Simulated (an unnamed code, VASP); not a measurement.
Two plane-wave programs on Hf5S3

```
CELL_PARAMETERS angstrom
6.29511 0.00000 0.00000
-3.14755 5.45172 0.00000
0.00000 0.00000 5.07963
ATOMIC_POSITIONS crystal
Hf 0.50000 0.00000 0.00000
Hf 0.00000 0.50000 0.00000
Hf 0.50000 0.50000 0.00000
Hf 0.00000 0.00000 0.00000
Hf 0.00000 0.00000 0.50000
S 0.50000 0.00000 0.50000
S 0.00000 0.50000 0.50000
S 0.50000 0.50000 0.50000
```

Alike in both runs: functional PBE; k mesh 4 × 4 × 3; occupations gaussian, width 0.2 eV; no spin polarisation.

The unnamed code relaxed the structure, and its values are those at the end. VASP's run is a single point on that final structure, the one shown.

|  | VASP | unnamed code |
| --- | --- | --- |
| version | VASP 6.6.1 | unnamed code |
| potentials or method | VASP PAW PBE potentials, release 64 (Hf_pv, S) | scalar-relativistic, plane waves, PAW |
| plane-wave cutoff (eV) | 500 | 420 |
| valence electrons in the cell | 68 | 148 |

|  | VASP | unnamed code | unnamed code less VASP |
| --- | --- | --- | --- |
| gap on the k mesh at the Fermi level (eV) | none | none | - |
| pressure (GPa) | -0.2 | 0.2 | +0.42 |

A gap of «none» marks a metal or a gap that the smearing closes. The functional is the same, so the differences come from potentials, cutoffs and numerics. VASP's potentials hold 68 valence electrons a cell and the unnamed code's 148, so a difference there can come from the potentials and not from the codes.

The k mesh is coarse, so the values compare programs but aren't converged. Spin-orbit coupling is off throughout.

How long it took:

|  | unnamed code | VASP |
| --- | --- | --- |
| wall time | 5.3 min | not given |
| run on | 1 thread | 1 core |
| processor | AMD EPYC 7571 | Intel Xeon 8259CL |
| launch command | `dft run input.yaml --threads 1 --pin off --max-ram 2560MiB --backend cpu --events-out ev --progress --plain --runs-dir out` | `mpirun -np 1 vasp_std > vasp.out` |

Each run was timed once on a shared host, so it is rough. The unnamed code's time covers its whole relaxation, of 12 steps. The unnamed code was a development build. These times show the scale of the cost.
